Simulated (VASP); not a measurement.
K3Sc:

```
CELL_PARAMETERS angstrom
5.01744 0.00000 0.00000
0.00000 5.01744 0.00000
0.00000 0.00000 5.01744
ATOMIC_POSITIONS crystal
K 0.00000 0.50000 0.50000
K 0.50000 0.00000 0.50000
K 0.50000 0.50000 0.00000
Sc 0.00000 0.00000 0.00000
```

```yaml
Program: VASP 6.6.1
Task: relaxation of cell and atoms
Functional: PBE
Potentials_or_basis: VASP PAW PBE potentials, release 64 (K_sv, Sc_sv)
Cutoff: 500 eV
k_mesh: 4 × 4 × 4
Occupations: gaussian, width 0.1 eV
Spin: no spin polarisation
```

At the start: pressure 9.5 GPa; volume 31.58 Å³/atom.

Question: Where does the relaxation end?

Answer: Over 5 steps the energy falls by 436.4 meV/atom and the volume is 53.12 Å³/atom (+68.2 %); space group Pm-3m (No. 221, to 0.1 Å) before and after.

Step by step:
```
step  energy change (eV)  largest force (eV/Å)  pressure (GPa)  volume (Å³)
   1              0.0000                0.0000            9.53       126.31
   2             -1.3607                0.0000            3.08       163.84
   3             -1.7075                0.0000            0.75       195.12
   4             -1.7440                0.0000            0.13       208.92
   5             -1.7455                0.0000            0.00       212.47
```

Final structure:
```cif
data_structure
_symmetry_space_group_name_H-M 'P 1'
_symmetry_Int_Tables_number 1
_cell_length_a 5.9671
_cell_length_b 5.9671
_cell_length_c 5.9671
_cell_angle_alpha 90.000
_cell_angle_beta 90.000
_cell_angle_gamma 90.000
_cell_volume 212.47
loop_
_atom_site_label
_atom_site_type_symbol
_atom_site_fract_x
_atom_site_fract_y
_atom_site_fract_z
_atom_site_occupancy
K1 K 0.00000 0.50000 0.50000 1
K2 K 0.50000 0.00000 0.50000 1
K3 K 0.50000 0.50000 0.00000 1
Sc1 Sc 0.00000 0.00000 0.00000 1
```

Caveat: the volume moved by over 15 % at a fixed basis, so the end points are rough.

Time and hardware: the PBE cell relaxation behind this (4 atoms in its input) needed 3.3 min on one MPI rank of Intel Xeon 8481C. The command was `mpirun -np 1 vasp_std > vasp.out`. The host was shared with other jobs, which can slow a run.
